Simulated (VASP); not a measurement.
A run of VASP 6.6.1:

INCAR

```
PREC = Accurate
ENCUT = 520
EDIFF = 1E-6
ISMEAR = 0
SIGMA = 0.05
LREAL = False
LASPH = True
NELM = 120
ALGO = Normal
ISIF = 2
LWAVE = False
LCHARG = False
LDIPOL = True
IDIPOL = 3
DIPOL = 0.5 0.5 0.262
GGA = PE
IVDW = 12
NBANDS = 28
GGA_COMPAT = False
NELMDL = -8
```

Contents of KPOINTS:

```
regular mesh
0
Gamma
  6 6 1
```

The input POSCAR:

```
Mg2HO2
1.0
    6.5890342344      0.0000000000      0.0000000000
   -3.2945171172      5.7062710334      0.0000000000
    0.0000000000      0.0000000000     18.0000000000
Mg O H
4 4 2
Direct
    0.1666666667      0.3333333333      0.2222222222
    0.1666666667      0.8333333333      0.2222222222
    0.6666666667      0.3333333333      0.2222222222
    0.6666666667      0.8333333333      0.2222222222
    0.3333333333      0.1666666667      0.2222222222
    0.3333333333      0.6666666667      0.2222222222
    0.8333333333      0.1666666667      0.2222222222
    0.8333333333      0.6666666667      0.2222222222
    0.8396194390      0.8396177539      0.4222222222
    0.6603805610      0.6603822461      0.4222222222
```

Potentials or basis: VASP PAW PBE potentials, release 64 (Mg, O, H).

Launch:

```console
$ cat potpaw_PBE.64/Mg/POTCAR potpaw_PBE.64/O/POTCAR potpaw_PBE.64/H/POTCAR > POTCAR
$ mpirun -np 1 vasp_std > vasp.out
```

Hardware: 1 thread of Oxide Virtual Turin-like Processor, on a shared host.

Q: How long does it take, and how much memory?

A: Run time: 11 min on 1 thread of Oxide Virtual Turin-like Processor, on a shared host, peak memory 0.79 GiB. Counts: scf iterations 26, k points 13.
